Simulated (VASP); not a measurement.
Input of a VASP 6.6.1 run:

The input INCAR:

```
PREC     = Accurate       # precision mode
ENCUT    = 1000           # plane-wave cutoff, eV
EDIFF    = 1E-6           # SCF threshold, eV
ISMEAR   = 0              # smearing method
SIGMA    = 0.01           # smearing width, eV
LREAL    = False          # projectors in reciprocal space
LASPH    = True           # aspherical terms in the spheres
NELM     = 120            # most SCF steps
ALGO     = Normal         # electronic algorithm
ISIF     = 2              # what is computed and relaxed
LWAVE    = False          # write WAVECAR
LCHARG   = True           # write CHGCAR
GGA      = PE             # functional
LELF     = True           # ELF
LVHAR    = True         
NBANDS   = 31             # bands
GGA_COMPAT= False        
NELMDL   = -8
```

File KPOINTS:

```
regular mesh
0
Gamma
  1 1 1
```

The input POSCAR:

```
PbC2S2N2
1.0
    9.0300000000      0.0000000000      0.0000000000
    0.0000000000     11.3400000000      0.0000000000
    0.0000000000      0.0000000000     17.5000000000
Pb N C S
1 2 2 2
Direct
    0.5015658900      0.6032389800      0.4999142900
    0.4995005500      0.4711384500      0.5910902900
    0.4995005500      0.4711384500      0.4087382900
    0.4990210400      0.4404788400      0.6566880000
    0.4990210400      0.4404788400      0.3431405700
    0.4983388700      0.3968254000      0.7426857100
    0.4983388700      0.3968254000      0.2571428600
```

Potentials or basis: VASP PAW PBE potentials, release 64 (Pb_d, N_h, C_h, S).

Run with:

```sh
$ cat potpaw_PBE.64/Pb_d/POTCAR potpaw_PBE.64/N_h/POTCAR potpaw_PBE.64/C_h/POTCAR potpaw_PBE.64/S/POTCAR > POTCAR
$ mpirun -np 1 vasp_gam > vasp.out
```

Q: Estimate the largest force.

A: 0.593 eV/Å.

Q: What does it give for the gap between the frontier levels?

A: 1.88 eV.

Forces on the atoms (eV/Å):
```
Pb   0.001  0.058  0.000
N    0.000  0.047 -0.553
N    0.000  0.047  0.553
C   -0.001 -0.080  0.587
C   -0.001 -0.080 -0.587
S    0.000  0.003 -0.083
S    0.000  0.003  0.083
```

Caveat: spin-orbit coupling is left out, which moves the levels of the heavy elements.

Cost: the PBE single point behind this (7 atoms in its input) took 9.6 min (wall time) on one MPI rank of AMD EPYC 7R13 (Zen 3). The host was shared, so the time is rough.
